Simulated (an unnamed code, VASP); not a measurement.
**One calculation of Pd, two programs**

File INCAR:

```
PREC = Accurate
ENCUT = 600
EDIFF = 1E-6
ISMEAR = -1
SIGMA = 0.08
LREAL = F
LASPH = T
NELM = 80
ALGO = Normal
ISIF = 3
LWAVE = F
LCHARG = F
GGA = PE
IBRION = 2
NSW = 100
EDIFFG = -0.005
```

File KPOINTS:

```
Automatic mesh
0
Gamma
  15 15 8
```

The input POSCAR:

```
Pd
1.0
    2.5760488594      0.0000000000      0.0000000000
   -1.2880244297      2.2309237537      0.0000000000
    0.0000000000      0.0000000000      4.1731991523
Pd
2
Direct
    0.3333333333      0.6666666667      0.2500000000
    0.6666666667      0.3333333333      0.7500000000
```

Input for the unnamed code:

```yaml
crystal:
  lattice:
    - [2.5760488594, 0.0, 0.0]
    - [-1.2880244297, 2.2309237537, 0.0]
    - [0.0, 0.0, 4.1731991523]
  atoms:
    - { symbol: Pd, position: [0.3333333333, 0.6666666667, 0.25] }
    - { symbol: Pd, position: [0.6666666667, 0.3333333333, 0.75] }
kpoints:
  mp_grid: { grid: [15, 15, 8] }
scf:
  occupations: { method: fermi_dirac, width: 0.08 }
hamiltonian:
  xc: pbe
  pseudopotentials: { kind: paw }
output:
  forces: true
  stress: true
relax:
  f_tol: 0.005
  max_steps: 80
  cell: {}
```

Alike in both runs: task relaxation of cell and atoms; functional PBE; k mesh 15 × 15 × 8; occupations fermi-dirac, width 0.08 eV; no spin polarisation.

```csv
,VASP,unnamed code
version,VASP 6.6.1,unnamed code
potentials or method,"VASP PAW PBE potentials, release 64 (Pd)","PAW with the unnamed code's default frozen-core files, scalar-relativistic"
plane-wave cutoff (eV),600,420
valence electrons in the cell,20,36
```

```csv
,VASP,unnamed code,unnamed code less VASP
relaxed volume (Å³/atom),15.39,15.42,+0.025
relaxed cell length with the largest relative difference (Å),4.623,4.626,+0.0036
```

VASP's potentials hold 20 valence electrons a cell and the unnamed code's 36, so a difference there can come from the potentials and not from the codes.

Noted on VASP's run: the volume moved by over 15 %.
